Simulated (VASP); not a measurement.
Crystal: TiAl3.

```
Ti Al
1.0
    -1.92267    1.92267    4.31140
     1.92267   -1.92267    4.31140
     1.92267    1.92267   -4.31140
Ti Al
1 3
Direct
  0.00000 0.00000 0.00000
  0.50000 0.50000 0.00000
  0.75000 0.25000 0.50000
  0.25000 0.75000 0.50000
```

```yaml
Program: VASP 6.6.1
Task: relaxation of cell and atoms
Functional: PBE
Dispersion: D3(BJ)
Potentials_or_basis: VASP PAW PBE potentials, release 64 (Ti_sv, Al)
Cutoff: 600 eV
k_mesh: 16 × 16 × 16
Occupations: gaussian, width 0.1 eV
Spin: no spin polarisation
```

At the start: pressure -4.4 GPa; volume 15.94 Å³/atom.

Problem. How do energy, volume and symmetry change on relaxing?

Solution. Over 7 steps the energy falls by 9.3 meV/atom and the volume is 15.28 Å³/atom (-4.1 %); space group I4/mmm (No. 139, to 0.1 Å) before and after.

Step by step:
```
step  energy change (eV)  largest force (eV/Å)  pressure (GPa)  volume (Å³)
   1              0.0000                0.0000           -4.40        63.75
   2             -0.0259                0.0000            2.68        59.80
   3             -0.0370                0.0000            0.01        61.15
   4             -0.0370                0.0000           -0.06        61.20
   5             -0.0371                0.0000           -0.10        61.20
   6             -0.0371                0.0000           -0.09        61.20
   7             -0.0371                0.0000            0.01        61.12
```

Final structure:
```cif
data_structure
_symmetry_space_group_name_H-M 'P 1'
_symmetry_Int_Tables_number 1
_cell_length_a 5.0227
_cell_length_b 5.0227
_cell_length_c 5.0227
_cell_angle_alpha 135.620
_cell_angle_beta 135.620
_cell_angle_gamma 64.568
_cell_volume 61.12
loop_
_atom_site_label
_atom_site_type_symbol
_atom_site_fract_x
_atom_site_fract_y
_atom_site_fract_z
_atom_site_occupancy
Ti1 Ti 0.00000 0.00000 0.00000 1
Al1 Al 0.50000 0.50000 0.00000 1
Al2 Al 0.75000 0.25000 0.50000 1
Al3 Al 0.25000 0.75000 0.50000 1
```

The PBE+D3(BJ) cell relaxation behind this (4 atoms in its input) took 45 min of wall time on one MPI rank of Intel Xeon 6975P-C (Granite Rapids). The command was `mpirun -np 1 vasp_std > vasp.out`. The host was shared, so the time is rough.
